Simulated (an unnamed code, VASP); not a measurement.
**One calculation of Cu3O2, two programs**

The input INCAR:

```
PREC = Accurate
ENCUT = 520
EDIFF = 1E-6
ISMEAR = 0
SIGMA = 0.15
LREAL = F
LASPH = T
NELM = 100
ALGO = Normal
ISIF = 2
LWAVE = F
LCHARG = F
GGA = PE
NBANDS = 30
```

File KPOINTS:

```
regular mesh
0
Gamma
  14 14 14
```

POSCAR

```
Cu3O2
1.0
   -2.0943500000      2.0943500000      3.8665000000
    2.0943500000     -2.0943500000      3.8665000000
    2.0943500000      2.0943500000     -3.8665000000
Cu O
3 2
Direct
    0.2500000000      0.7500000000      0.5000000000
    0.7500000000      0.2500000000      0.5000000000
    0.0000000000      0.0000000000      0.0000000000
    0.0000000000      0.5000000000      0.5000000000
    0.5000000000      0.0000000000      0.5000000000
```

Input for the unnamed code:

```yaml
crystal:
  lattice:
    - [-2.09435, 2.09435, 3.8665]
    - [2.09435, -2.09435, 3.8665]
    - [2.09435, 2.09435, -3.8665]
  atoms:
    - { symbol: Cu, position: [0.25, 0.75, 0.5] }
    - { symbol: Cu, position: [0.75, 0.25, 0.5] }
    - { symbol: Cu, position: [0.0, 0.0, 0.0] }
    - { symbol: O, position: [0.0, 0.5, 0.5] }
    - { symbol: O, position: [0.5, 0.0, 0.5] }
basis:
  ecutwfc: 520.0
kpoints:
  mp_grid: { grid: [14, 14, 14] }
hamiltonian:
  xc: pbe
  pseudopotentials: { kind: paw, paw: { folder: soft_1 } }
scf:
  occupations: { method: gaussian, width: 0.15 }
output:
  forces: true
  stress: true
  eigenvalues: true
```

Alike in both runs: task single point; functional PBE; k mesh 14 × 14 × 14; occupations gaussian, width 0.15 eV; no spin polarisation.

|  | VASP | unnamed code |
| --- | --- | --- |
| version | VASP 6.6.1 | unnamed code |
| potentials or method | VASP PAW PBE potentials, release 64 (Cu, O) | scalar-relativistic, plane waves, PAW |
| plane-wave cutoff (eV) | 520 | 520 |
| valence electrons in the cell | 45 | 69 |

VASP gave:

| Property | Result |
| --- | --- |
| gap on the k mesh at the Fermi level (eV) | none |
| pressure (GPa) | -11.7 |
| traceless stress, the component that is largest in VASP (GPa) | -9.25 |

**Question.** What did the unnamed code give for the same quantities?

**Answer.** gap on the k mesh at the Fermi level (eV): none; pressure (GPa): -12.2; traceless stress, the component that is largest in VASP (GPa): -9.65.

A gap of «none» marks a metal or a gap that the smearing closes. The functional is the same, so the differences come from potentials, cutoffs and numerics. VASP's potentials hold 45 valence electrons a cell and the unnamed code's 69, so a difference there can come from the potentials and not from the codes.

Cost of the runs:

|  | unnamed code | VASP |
| --- | --- | --- |
| wall time | 18 s | not given |
| run on | 4 threads | 1 core |
| processor | Arm Neoverse V2 | Intel Xeon 8259CL |
| launch command | `dft run input.yaml --threads 4 --pin off --max-ram 8192MiB --backend cpu --events-out ev --progress --plain --runs-dir out` | `mpirun -np 1 vasp_std > vasp.out` |

Each time is that of a single run on a shared host, so it is rough. A time includes anything else that the run computed. The unnamed code was a development build. These times show the scale of the cost.
